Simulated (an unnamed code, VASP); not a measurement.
# Two plane-wave programs on Ir

```
Ir
1.0
     0.00000   -1.90541   -1.90541
     0.00000    1.90541   -1.90541
     3.81081    0.00000    0.00000
Ir
2
Direct
  0.51511 0.48489 0.50000
  0.98489 0.01511 0.00000
```

Change from the starting cell: mode 4 frozen in at -0.058 Å and mode 6 at +0.000 Å (largest displacements).

Alike in both runs: task single point; functional LDA; k mesh 16 × 16 × 12; occupations gaussian, width 0.15 eV; no spin polarisation.

|  | VASP | unnamed code |
| --- | --- | --- |
| version | VASP 6.6.1 | unnamed code |
| potentials or method | VASP PAW LDA potentials, release 64 (Ir) | scalar-relativistic, plane waves, PAW |
| plane-wave cutoff (eV) | 520 | 420 |
| valence electrons in the cell | 18 | 34 |

The unnamed code gave:

| Quantity | Value |
| --- | --- |
| gap on the k mesh at the Fermi level (eV) | none |
| pressure (GPa) | 1.5 |
| traceless stress, the component that is largest in VASP (GPa) | -2.03 |
| rms of the force components (eV/Å) | 0.545 |

**Question.** What did VASP give for the same quantities?

**Answer.** gap on the k mesh at the Fermi level (eV): none; pressure (GPa): 4.4; traceless stress, the component that is largest in VASP (GPa): -2.03; rms of the force components (eV/Å): 0.558.

The unnamed code warns that its potentials were made for another functional, while VASP's fit it. LDA's correlation is that of Perdew and Zunger in VASP and of Perdew and Wang (1992) in the unnamed code. Atom by atom the forces differ by 0.013 eV/Å (rms over components). A gap of «none» marks a metal or a gap that the smearing closes. VASP's potentials hold 18 valence electrons a cell and the unnamed code's 34, so a difference there can come from the potentials and not from the codes.

Neither program's run includes spin-orbit coupling.

Run times:

- unnamed code: 16 s of wall time on 2 threads of an Arm Neoverse N1, started by `dft run input.yaml --threads 2 --pin off --max-ram 4096MiB --backend cpu --events-out ev --progress --plain --runs-dir out`.

Each run was timed once on a host shared with other jobs, which can slow it. A run may also have computed things that aren't shown. The unnamed code was a development build. These times show the scale of the cost.
